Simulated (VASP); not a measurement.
# B16P16H (a cell with a defect) in VASP: single point with PBE

Aim: the single point of B16P16H (a cell with a defect) with PBE.

Everything below comes from runs of VASP 6.6.1. Logs are shortened: lines on timing, memory, paths and dates and some standing lists are left out, and cuts for length are marked.

## 1. The cell of the first run

The cell holds a defect, 33 atoms: a = 7.878 Å, b = 7.878 Å, c = 7.878 Å, α = 109.47°, β = 109.47°, γ = 109.47°.

## 2. Single point, PBE

INCAR reads:

```
  ALGO = Normal
  EDIFF = 1E-6
  ENCUT = 420
  GGA = PE
  GGA_COMPAT = False
  ISIF = 2
  ISMEAR = -1
  LASPH = True
  LCHARG = False
  LREAL = Auto
  LWAVE = False
  NBANDS = 86
  NELECT = 128.0
  NELM = 120
  PREC = Accurate
  SIGMA = 0.01
```

KPOINTS reads:

```
k-points
0
Gamma
  1 1 1
```

POSCAR reads:

```
B16P16H
1.0
   -4.5480984000      4.5480984000     -4.5480984000
    4.5480984000      4.5480984000      4.5480984000
    4.5480984000     -4.5480984000     -4.5480984000
B P H
16 16 1
Direct
    0.0040955578     -0.0059985510     -0.0021061550
    0.0069589523      0.2423609612      0.7536155110
    0.0003565226      0.4898937543      0.4867024205
    0.0063961897      0.7426530174      0.2511246239
    0.2515755816     -0.0069510369      0.7509724284
    0.2503583696      0.2401532254      0.4948615448
    0.2530565302      0.4955157742      0.2508704517
    0.2142696605      0.7064017129     -0.0445390539
    0.5051815721     -0.0054754752      0.5036539007
    0.5116871482      0.2527627810      0.2593735659
    0.5044987593      0.4939408303     -0.0018336235
    0.5039107113      0.7415968617      0.7518515870
    0.7612483714     -0.0014506063      0.2569981775
    0.7477329426      0.2381124824     -0.0077889696
    0.7496657284      0.4946603618      0.7518365258
    0.7506064513      0.7419828472      0.4956581414
    0.0011295930     -0.0093953552      0.7475129606
    0.0110633051      0.2515243514      0.5079051280
   -0.0012722900      0.4881887560      0.2397034770
   -0.0030578714      0.7439685122     -0.0002465866
    0.2571393354     -0.0035597295      0.5041168414
    0.2569957589      0.2465667849      0.2502492031
    0.2567453246      0.4915865497      0.0021494698
    0.2462769935      0.7358729310      0.7295645802
    0.5528886534      0.0415867212      0.3006787408
    0.5055158877      0.2457247847      0.0044155817
    0.4991491609      0.4899066168      0.7467914502
    0.5057112441      0.7464251433      0.5043328658
    0.7563015787     -0.0038366584      0.0043243348
    0.7596275841      0.2492711020      0.7524754741
    0.7629977839      0.5033436612      0.5090680316
    0.7574499707      0.7460912675      0.2502515117
    0.3712912192      0.8774917887      0.0684028736
```

Potentials or basis: VASP PAW PBE potentials, release 64 (B, P, H).

Run with:

```bash
> cat potpaw_PBE.64/B/POTCAR potpaw_PBE.64/P/POTCAR potpaw_PBE.64/H/POTCAR > POTCAR
> mpirun -np 1 vasp_gam > vasp.out
```

OUTCAR:

```text
EDIFF = 1E-6
   ENCUT = 420
   GGA = PE
   ISIF = 2
   ISMEAR = -1
   LASPH = True
   LREAL = Auto
   NELECT = 128.0
   NELM = 120
   PREC = Accurate

 ion  position               nearest neighbor table
   1  0.004  0.994  0.998-  17 1.96  20 1.96  29 1.98  22 1.99
   2  0.007  0.242  0.754-  17 1.95  23 1.96  30 1.96  18 1.97
   3  0.000  0.490  0.487-  24 1.93  19 1.94  18 1.97  31 1.97
   4  0.006  0.743  0.251-  19 1.96  20 1.96  32 1.97  21 1.99
   5  0.252  0.993  0.751-  17 1.96  24 1.96  21 1.97  26 2.00
   6  0.250  0.240  0.495-  18 1.95  22 1.96  21 1.96  27 1.97
[... 9 lines left out ...]
  16  0.751  0.742  0.496-  31 1.95  32 1.96  28 1.96  17 1.97
  17  0.001  0.991  0.748-   2 1.95   1 1.96   5 1.96  16 1.97
  18  0.011  0.252  0.508-   6 1.95   3 1.97   2 1.97  13 1.98  25 2.95
  19  0.999  0.488  0.240-   3 1.94   4 1.96   7 1.96  14 1.97
  20  0.997  0.744  1.000-   8 1.95  15 1.95   1 1.96   4 1.96
  21  0.257  0.996  0.504-   9 1.96   6 1.96   5 1.97   4 1.99
  22  0.257  0.247  0.250-   6 1.96  10 1.97   7 1.97   1 1.99
  23  0.257  0.492  0.002-   8 1.95  11 1.96   7 1.96   2 1.96
  24  0.246  0.736  0.730-   3 1.93   8 1.95   5 1.96  12 1.96
  25  0.553  0.042  0.301-  33 1.58   9 1.88  13 1.90  10 1.90  30 2.91  18 2.95
  26  0.506  0.246  0.004-  14 1.96  10 1.97  11 1.97   5 2.00
  27  0.499  0.490  0.747-  15 1.95  11 1.96  12 1.96   6 1.97
  28  0.506  0.746  0.504-   9 1.96  16 1.96  12 1.97   7 1.99
  29  0.756  0.996  0.004-  14 1.96  13 1.97   1 1.98  12 1.99
  30  0.760  0.249  0.752-  14 1.95  15 1.96   2 1.96   9 1.99  25 2.91
  31  0.763  0.503  0.509-  16 1.95   3 1.97  15 1.97  10 1.97
  32  0.757  0.746  0.250-  13 1.96  16 1.96   4 1.97  11 1.99
  33  0.371  0.877  0.068-   8 1.22  25 1.58

  LATTYP: Found a body centered cubic cell.
 ALAT       =     9.0961968000

  Lattice vectors:

 A1 = (  -4.5480984000,   4.5480984000,  -4.5480984000)
 A2 = (   4.5480984000,   4.5480984000,   4.5480984000)
 A3 = (   4.5480984000,  -4.5480984000,  -4.5480984000)

Analysis of symmetry for initial positions (statically):
=====================================================================
 Subroutine PRICEL returns:
 Original cell was already a primitive cell.

 Routine SETGRP: Setting up the symmetry group for a
 body centered cubic supercell.

 Subroutine GETGRP returns: Found  1 space group operations
 (whereof  1 operations were pure point group operations)
 out of a pool of 48 trial point group operations.

The static configuration has the point symmetry C_1 .

Analysis of symmetry for dynamics (positions and initial velocities):
=====================================================================
 Subroutine PRICEL returns:
 Original cell was already a primitive cell.

 Routine SETGRP: Setting up the symmetry group for a
 body centered cubic supercell.

 Subroutine GETGRP returns: Found  1 space group operations
 (whereof  1 operations were pure point group operations)
 out of a pool of 48 trial point group operations.

The dynamic configuration has the point symmetry C_1 .

 Subroutine INISYM returns: Found  1 space group operations
 (whereof  1 operations are pure point group operations),
 and found     1 'primitive' translations

----------------------------------------------------------------------------------------

                                     Primitive cell

  volume of cell :     376.3133

  direct lattice vectors                    reciprocal lattice vectors
    -4.548098400  4.548098400 -4.548098400     0.000000000  0.109936056 -0.109936056
     4.548098400  4.548098400  4.548098400     0.109936056  0.109936056  0.000000000
     4.548098400 -4.548098400 -4.548098400     0.109936056  0.000000000 -0.109936056

  length of vectors
     7.877537507  7.877537507  7.877537507     0.155473061  0.155473061  0.155473061

  position of ions in fractional coordinates (direct lattice)
     0.004095558  0.994001449  0.997893845
     0.006958952  0.242360961  0.753615511
     0.000356523  0.489893754  0.486702421
     0.006396190  0.742653017  0.251124624
     0.251575582  0.993048963  0.750972428
     0.250358370  0.240153225  0.494861545
[... 25 lines left out ...]
     0.757449971  0.746091267  0.250251512
     0.371291219  0.877491789  0.068402874

  ion indices of the primitive-cell ions
   primitive index   ion index
                 1           1
                 2           2
                 3           3
                 4           4
                 5           5
                 6           6
[... 25 lines left out ...]
                32          32
                33          33

----------------------------------------------------------------------------------------

 KPOINTS: k-points

Automatic generation of k-mesh.
 Grid dimensions read from file:
 generate k-points for:    1    1    1

 Generating k-lattice:

  Cartesian coordinates                     Fractional coordinates (reciprocal lattice)
     0.000000000  0.109936056 -0.109936056     1.000000000  0.000000000  0.000000000
     0.109936056  0.109936056  0.000000000     0.000000000  1.000000000  0.000000000
     0.109936056  0.000000000 -0.109936056     0.000000000  0.000000000  1.000000000

  Length of vectors
     0.155473061  0.155473061  0.155473061

  Shift w.r.t. Gamma in fractional coordinates (k-lattice)
     0.000000000  0.000000000  0.000000000

 Subroutine IBZKPT returns following result:
 ===========================================

 Found      1 irreducible k-points:

 Following reciprocal coordinates:
            Coordinates               Weight
  0.000000  0.000000  0.000000      1.000000
   k-points           NKPTS =      1   k-points in BZ     NKDIM =      1   number of bands    NBANDS=     86
   number of dos      NEDOS =    301   number of ions     NIONS =     33
   total plane-waves  NPLWV = 157464
   dimension x,y,z NGX =    54 NGY =   54 NGZ =   54
   dimension x,y,z NGXF=   108 NGYF=  108 NGZF=  108
   ions per type =              16  16   1
   NGX,Y,Z   is equivalent  to a cutoff of  11.40, 11.40, 11.40 a.u.
   NGXF,Y,Z  is equivalent  to a cutoff of  22.79, 22.79, 22.79 a.u.
 SYSTEM =  unknown system
   PREC   = accura    normal or accurate (medium, high low for compatibility)
   ISTART =      0    job   : 0-new  1-cont  2-samecut
   ICHARG =      2    charge: 1-file 2-atom 10-const
   ISPIN  =      1    spin polarized calculation?
   LNONCOLLINEAR =      F non collinear calculations
   LSORBIT =      F    spin-orbit coupling
   LASPH  =      T    aspherical Exc in radial PAW
   ENCUT  =  420.0 eV  30.87 Ry    5.56 a.u.  13.16 13.16 13.16*2*pi/ulx,y,z
   NELM   =    120;   NELMIN=  2; NELMDL= -5     # of ELM steps
   EDIFF  = 0.1E-05   stopping-criterion for ELM
   LREAL  =      T    real-space projection
   EDIFFG = 0.1E-04   stopping-criterion for IOM
   NSW    =      0    number of steps for IOM
   IBRION =     -1    ionic relax: 0-MD 1-quasi-New 2-CG
   NFREE  =      0    steps in history (QN), initial steepest desc. (CG)
   ISIF   =      2    stress and relaxation
   ISYM   =      2    0-nonsym 1-usesym 2-fastsym
   POTIM  = 0.5000    time-step for ionic-motion
   TEBEG  =    0.0;   TEEND  =   0.0 temperature during run
   PSTRESS=    0.0 pullay stress
   NELECT =     128.0000    total number of electrons
   NUPDOWN=      -1.0000    fix difference up-down
   EMIN   =  10.00;   EMAX   =-10.00  energy-range for DOS
   EFERMI =   0.00;   METHOD = LEGACY
   ISMEAR =    -1;   SIGMA  =   0.01  broadening in eV -4-tet -1-fermi 0-gaus
   EFERMI_NEDOS =   21; number of points for ismear=-14 and -15
   IALGO  =     38    algorithm
   IMIX   =      4    mixing-type and parameters
     AMIX     =   0.40;   BMIX     =  1.00
     AMIX_MAG =   1.60;   BMIX_MAG =  1.00
  volume/ion in A,a.u.               =      11.40        76.95
  Fermi-wavevector in a.u.,A,eV,Ry     =   1.142777  2.159536 17.768395  1.305940
  Thomas-Fermi vector in A             =   2.279474
   LORBIT       =      0    0 simple, 1 ext, 2 COOP (PROOUT), +10 PAW based schemes
   GGA     = PE    functional components
   LHFCALC =     F    Hartree Fock is set to
   AEXX    =    0.0000 exact exchange contribution
   IVDW    =     0    specifies the selected vdW correction
   LEPSILON=     F    determine dielectric tensor
   LRPA    =     F    only Hartree local field effects (RPA)
 non-spin polarized calculation
  energy-cutoff  :      420.00
  volume of cell :      376.31
 maximum number of plane-waves:      3698
 NGX is ok and might be reduce to    54
   NGX = 27   NGY = 27   NGZ = 27

 number of electron     127.9999999 magnetization

 Free energy of the ion-electron system (eV)
  ---------------------------------------------------
  ext. energy  EPLUGINS =         0.00000000
  ---------------------------------------------------
  free energy    TOTEN  =      -211.00302630 eV

  energy without entropy =     -211.00302630  energy(sigma->0) =     -211.00302630

 E-fermi :   7.6224     XC(G=0): -10.8473

 val. band max:        7.3097067052   @ k =   0.0000   0.0000   0.0000
 cond. band min:       7.9874351979   @ k =   0.0000   0.0000   0.0000
 fundamental gap:      0.6777284927
 Fermi energy:         7.6224039039

 k-point     1 :       0.0000    0.0000    0.0000
  band No.  band energies     occupation
      1      -8.0937      2.00000
      2      -5.9106      2.00000
      3      -5.3727      2.00000
      4      -5.2746      2.00000
      5      -5.2639      2.00000
      6      -5.2506      2.00000
[... 68 lines left out ...]
     75      11.0928      0.00000
     76      11.1384      0.00000
 [bands above 76 left out]

------------------------ aborting loop because EDIFF is reached ----------------------------------------

  FORCE on cell =-STRESS in cart. coord.  units (eV):
  Direction    XX          YY          ZZ          XY          YZ          ZX
  --------------------------------------------------------------------------------------
  -------------------------------------------------------------------------------------
  Total       -1.4105825     -3.6739658     -1.2520409      1.5882625     -2.0756111     -3.9221344
  in kB       -6.0056430    -15.6421389     -5.3306426      6.7621270     -8.8370439    -16.6987324
  external PRESSURE =      -8.9928082 kB  Pullay stress =       0.0000000 kB

 VOLUME and BASIS-vectors are now :
 -----------------------------------------------------------------------------
  energy-cutoff  :      420.00
  volume of cell :      376.31
      direct lattice vectors                 reciprocal lattice vectors
    -4.548098400  4.548098400 -4.548098400     0.000000000  0.109936056 -0.109936056
     4.548098400  4.548098400  4.548098400     0.109936056  0.109936056  0.000000000
     4.548098400 -4.548098400 -4.548098400     0.109936056  0.000000000 -0.109936056

 POSITION                                       TOTAL-FORCE (eV/Angst)
 -----------------------------------------------------------------------------------
      9.04071      0.00092     -0.03633        -0.000584      0.002742     -0.002098
      4.49815     -2.29359     -2.35689         0.008002      0.005717      0.014964
      4.44003      0.01614      0.01289         0.000774     -0.003577     -0.004576
      4.49071      2.26461      2.20643        -0.003735      0.004839      0.009252
      6.78779      2.24518     -0.04320         0.001830     -0.000845     -0.002967
      2.20427     -0.01978     -2.29709         0.009828      0.005170     -0.006226
[... 25 lines left out ...]
      1.08651      5.70008     -1.18983         0.003344     -0.007835      0.002691
      2.61335      5.36849      1.99115         0.058245      0.001834     -0.049221
 -----------------------------------------------------------------------------------
    total drift:                                0.001174     -0.000368      0.000009

  FREE ENERGIE OF THE ION-ELECTRON SYSTEM (eV)
  ---------------------------------------------------
  free  energy   TOTEN  =      -211.0030263001 eV

  energy  without entropy=     -211.0030263001  energy(sigma->0) =     -211.00302630
```

Wall time 88 s (1 thread of AMD EPYC 7R13, shared host); peak memory 0.34 GiB.

What came out:

| Item | Value |
| --- | --- |
| Free energy | -211.0030 eV |
| Largest force | 0.076 eV/Å |

Forces on the atoms (eV/Å):
```
B   -0.001  0.003 -0.002
B    0.008  0.006  0.015
B    0.001 -0.004 -0.005
B   -0.004  0.005  0.009
B    0.002 -0.001 -0.003
B    0.010  0.005 -0.006
B    0.002  0.002  0.006
B   -0.048 -0.054  0.026
B   -0.007 -0.001  0.014
B    0.009  0.004  0.012
B    0.004  0.006  0.001
B   -0.002  0.000  0.012
B    0.006  0.010 -0.006
B    0.003  0.006 -0.009
B    0.001  0.007 -0.004
B    0.011  0.004 -0.006
P   -0.006  0.003  0.006
P   -0.013  0.000 -0.010
P   -0.004  0.004  0.011
P    0.005  0.005 -0.014
P   -0.008 -0.001  0.001
P   -0.005  0.001 -0.006
P    0.002  0.004 -0.004
P    0.014  0.004 -0.015
P   -0.018 -0.006  0.029
P   -0.005 -0.003 -0.009
P   -0.004  0.002  0.011
P   -0.007  0.003 -0.012
P    0.001 -0.003  0.004
P   -0.007  0.001  0.002
P   -0.003 -0.003 -0.001
P    0.003 -0.008  0.003
H    0.058  0.002 -0.049
```

Caveat: the k points lie up to 0.98 Å⁻¹ apart; the cell carries a net charge on a neutralising background, which shifts energy and pressure; the cell is charged against a uniform background, so pressure and absolute levels hang on convention.
